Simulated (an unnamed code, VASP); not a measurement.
**Two plane-wave programs on Ge2Sb2Te5**

The input INCAR:

```
ALGO = Normal ; EDIFF = 1E-6
ENCUT = 520 ; GGA = PE
ISIF = 2 ; ISMEAR = 0
LASPH = True ; LCHARG = False
LREAL = False ; LWAVE = False
NBANDS = 44 ; NELM = 100
PREC = Accurate ; SIGMA = 0.03
```

File KPOINTS:

```
k-points
0
Gamma
  12 12 2
```

Contents of POSCAR:

```
Ge2Sb2Te5
1.0
    4.1894849804      0.0000000000      0.0000000000
   -2.0947424902      3.6282004218      0.0000000000
    0.0000000000      0.0000000000     16.7390872391
Ge Sb Te
2 2 5
Direct
    0.0000000000      0.0000000000      0.3313200918
    0.0000000000      0.0000000000      0.6686799082
    0.3333333333      0.6666666667      0.1120971408
    0.6666666667      0.3333333333      0.8879028592
    0.0000000000      0.0000000000      0.0000000000
    0.3333333333      0.6666666667      0.7914345914
    0.6666666667      0.3333333333      0.2085654086
    0.3333333333      0.6666666667      0.4096023866
    0.6666666667      0.3333333333      0.5903976134
```

Input for the unnamed code:

```yaml
crystal:
  lattice:
    - [4.1894849804, 0.0, 0.0]
    - [-2.0947424902, 3.6282004218, 0.0]
    - [0.0, 0.0, 16.7390872391]
  atoms:
    - { symbol: Ge, position: [0.0, 0.0, 0.3313200918] }
    - { symbol: Ge, position: [0.0, 0.0, 0.6686799082] }
    - { symbol: Sb, position: [0.3333333333, 0.6666666667, 0.1120971408] }
    - { symbol: Sb, position: [0.6666666667, 0.3333333333, 0.8879028592] }
    - { symbol: Te, position: [0.0, 0.0, 0.0] }
    - { symbol: Te, position: [0.3333333333, 0.6666666667, 0.7914345914] }
    - { symbol: Te, position: [0.6666666667, 0.3333333333, 0.2085654086] }
    - { symbol: Te, position: [0.3333333333, 0.6666666667, 0.4096023866] }
    - { symbol: Te, position: [0.6666666667, 0.3333333333, 0.5903976134] }
basis:
  ecutwfc: 420
kpoints:
  mp_grid: { grid: [12, 12, 2] }
hamiltonian:
  xc: pbe
scf:
  occupations: { method: gaussian, width: 0.03 }
output:
  forces: true
  stress: true
  eigenvalues: true
```

Alike in both runs: task single point; functional PBE; k mesh 12 × 12 × 2; occupations gaussian, width 0.03 eV; no spin polarisation.

```csv
,VASP,unnamed code
version,VASP 6.6.1,unnamed code
potentials or method,"VASP PAW PBE potentials, release 64 (Ge_d, Sb, Te)","scalar-relativistic, plane waves, PAW"
plane-wave cutoff (eV),520,420
valence electrons in the cell,68,138
```

```csv
,VASP,unnamed code,unnamed code less VASP
gap on the k mesh at the Fermi level (eV),none,none,-
pressure (GPa),6.5,6.5,-0.05
"traceless stress, the component that is largest in VASP (GPa)",0.99,1.01,+0.020
rms of the force components (eV/Å),0.372,0.360,-0.0118
```

Atom by atom the forces differ by 0.013 eV/Å (rms over components). A gap of «none» marks a metal or a gap that the smearing closes. VASP's potentials hold 68 valence electrons a cell and the unnamed code's 138, so a difference there can come from the potentials and not from the codes.

Neither program's run includes spin-orbit coupling.

Time and hardware:

|  | unnamed code | VASP |
| --- | --- | --- |
| wall time | 10 s | not given |
| run on | 2 threads | 1 core |
| processor | Intel Xeon 6975P-C (Granite Rapids) | AMD EPYC 7R13 (Zen 3) |
| launch command | `dft run input.yaml --threads 2 --pin off --max-ram 4096MiB --backend cpu --events-out ev --progress --plain --runs-dir out` | `mpirun -np 1 vasp_std > vasp.out` |

Each time is that of a single run on a host shared with other jobs, which can slow it. A run may also have computed things that aren't shown. The unnamed code was a development build. These times show the scale of the cost.
